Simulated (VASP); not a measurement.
ZnS:

```
CELL_PARAMETERS angstrom
3.80685 0.00000 0.00000
-1.90343 3.29683 0.00000
0.00000 0.00000 6.24759
ATOMIC_POSITIONS crystal
Zn 0.33333 0.66667 0.00540
Zn 0.66667 0.33333 0.50540
S 0.33333 0.66667 0.37960
S 0.66667 0.33333 0.87960
```

Base run:

```yaml
Program: VASP 6.6.1
Functional: PBEsol
Potentials_or_basis: VASP PAW PBE potentials, release 64 (Zn, S)
Cutoff: 500 eV
k_mesh: 8 × 8 × 4
Occupations: gaussian, width 0.05 eV
Spin: no spin polarisation
```

Its results: band gap on the k mesh 2.07 eV; pressure -1.3 GPa; largest force 0.003 eV/Å.

**Question.** The run is repeated on the same cell with these changes: functional from PBEsol to revPBE; dispersion from none to D4. What comes out?

**Answer.** Band gap on the k mesh 2.34 eV; pressure -1.2 GPa; largest force 0.008 eV/Å.

Several settings changed at once.

Caveats: the PAW data sets were made with another functional, which shifts forces and pressure a little.

Wall times with 4 atoms in the input: PBEsol single point, 83 s; revPBE+D4 single point, 86 s. They ran on one MPI rank of Intel Xeon 8259CL. Launch command: `mpirun -np 1 vasp_std > vasp.out`. Each time covers all that its run computed. The hosts were shared with other jobs, which can slow a run.
